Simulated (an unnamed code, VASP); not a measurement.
**LaSc2F: VASP beside the unnamed code**

INCAR

```
PREC = Accurate
ENCUT = 520
EDIFF = 1E-6
ISMEAR = 0
SIGMA = 0.1
LREAL = False
LASPH = True
NELM = 60
ALGO = Normal
ISIF = 2
LWAVE = False
LCHARG = False
GGA = PE
NBANDS = 28
```

KPOINTS

```
Automatic mesh
0
Gamma
  4 4 4
```

The input POSCAR:

```
LaSc2F
1.0
    3.8054277700      0.0000000000      0.0000000000
    0.0000000000      3.8054277700      0.0000000000
    0.0000000000      0.0000000000      5.2131138200
La Sc F
1 2 1
Direct
    0.0000000000      0.0000000000      0.0000000000
    0.0000000000      0.0000000000      0.5000000000
    0.5000000000      0.5000000000      0.0000000000
    0.5000000000      0.5000000000      0.5000000000
```

Input for the unnamed code:

```yaml
crystal:
  lattice:
    - [3.80542777, 0.0, 0.0]
    - [0.0, 3.80542777, 0.0]
    - [0.0, 0.0, 5.21311382]
  atoms:
    - { symbol: La, position: [0.0, 0.0, 0.0] }
    - { symbol: Sc, position: [0.0, 0.0, 0.5] }
    - { symbol: Sc, position: [0.5, 0.5, 0.0] }
    - { symbol: F, position: [0.5, 0.5, 0.5] }
basis:
  ecutwfc: 420
kpoints:
  mp_grid: { grid: [4, 4, 4] }
hamiltonian:
  xc: pbe
scf:
  occupations: { method: gaussian, width: 0.1 }
  lower_state_search: "off"
output:
  forces: true
  stress: true
  eigenvalues: true
```

Change from the starting cell: species swapped into the NaCeS2 type (P4/mmm, No. 123).

Alike in both runs: task single point; functional PBE; k mesh 4 × 4 × 4; occupations gaussian, width 0.1 eV; no spin polarisation.

```csv
,VASP,unnamed code
version,VASP 6.6.1,unnamed code
potentials or method,"VASP PAW PBE potentials, release 64 (La, Sc_sv, F)","scalar-relativistic, plane waves, PAW"
plane-wave cutoff (eV),520,420
valence electrons in the cell,40,40
```

The unnamed code gave:

| Quantity | Value |
| --- | --- |
| gap on the k mesh at the Fermi level (eV) | none |
| pressure (GPa) | 12.1 |
| traceless stress, the component that is largest in VASP (GPa) | 1.44 |

What did VASP give for the same quantities?

gap on the k mesh at the Fermi level (eV): none; pressure (GPa): 12.3; traceless stress, the component that is largest in VASP (GPa): 1.50.

A gap of «none» marks a metal or a gap that the smearing closes.

The k mesh is coarse, so the values compare programs but aren't converged. Neither program's run includes spin-orbit coupling.

Run times:

|  | VASP | unnamed code |
| --- | --- | --- |
| wall time | not given | 2.7 s |
| run on | 1 core | 1 thread |
| processor | Intel Xeon Platinum 8259CL (Skylake/Cascade Lake) | Arm Neoverse V1 |
| launch command | `mpirun -np 1 vasp_std > vasp.out` | `dft run input.yaml --threads 1 --pin off --max-ram 2560MiB --backend cpu --events-out ev --progress --plain --runs-dir out` |

Each time is that of a single run on a shared host, so it is rough. A time includes anything else that the run computed. The unnamed code was a development build.
